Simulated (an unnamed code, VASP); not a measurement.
One calculation of Mg2GeN3, two programs

```
CELL_PARAMETERS angstrom
-1.51471 4.97401 2.49563
1.51471 -4.97401 2.49563
1.51471 4.97401 -2.49563
ATOMIC_POSITIONS crystal
Mg 0.67626 0.01179 0.66447
Mg 0.34733 0.01179 0.33553
Ge 0.00775 0.00775 0.00000
N 0.06516 0.22028 0.84488
N 0.37539 0.22028 0.15512
N 0.77811 0.27811 0.50000
```

Alike in both runs: functional PBE; k mesh 12 × 12 × 12; occupations gaussian, width 0.1 eV; no spin polarisation.

The unnamed code relaxed the structure, and its values are those at the end. VASP's run is a single point on that final structure, the one shown.

```csv
,VASP,unnamed code
version,VASP 6.6.1,unnamed code
potentials or method,"VASP PAW PBE potentials, release 64 (Mg, Ge_d, N)","scalar-relativistic, plane waves, PAW"
plane-wave cutoff (eV),520,420
valence electrons in the cell,33,49
```

```csv
,VASP,unnamed code,unnamed code less VASP
gap on the k mesh at the Fermi level (eV),none,none,-
pressure (GPa),-0.3,0.0,+0.32
rms of the force components (eV/Å),0.004,0.001,-0.0034
```

A gap of «none» marks a metal or a gap that the smearing closes. VASP's potentials hold 33 valence electrons a cell and the unnamed code's 49, so a difference there can come from the potentials and not from the codes.

How long it took:

- unnamed code: 187 s of wall time on 1 thread of an Intel Xeon 6975P-C (Granite Rapids), started by `dft run input.yaml --threads 1 --pin off --max-ram 2560MiB --backend cpu --events-out ev --progress --plain --runs-dir out`.

Each run was timed once on a host shared with other jobs, which can slow it. The unnamed code's time covers its whole relaxation, of 7 steps. The unnamed code was a development build. These times show the scale of the cost.
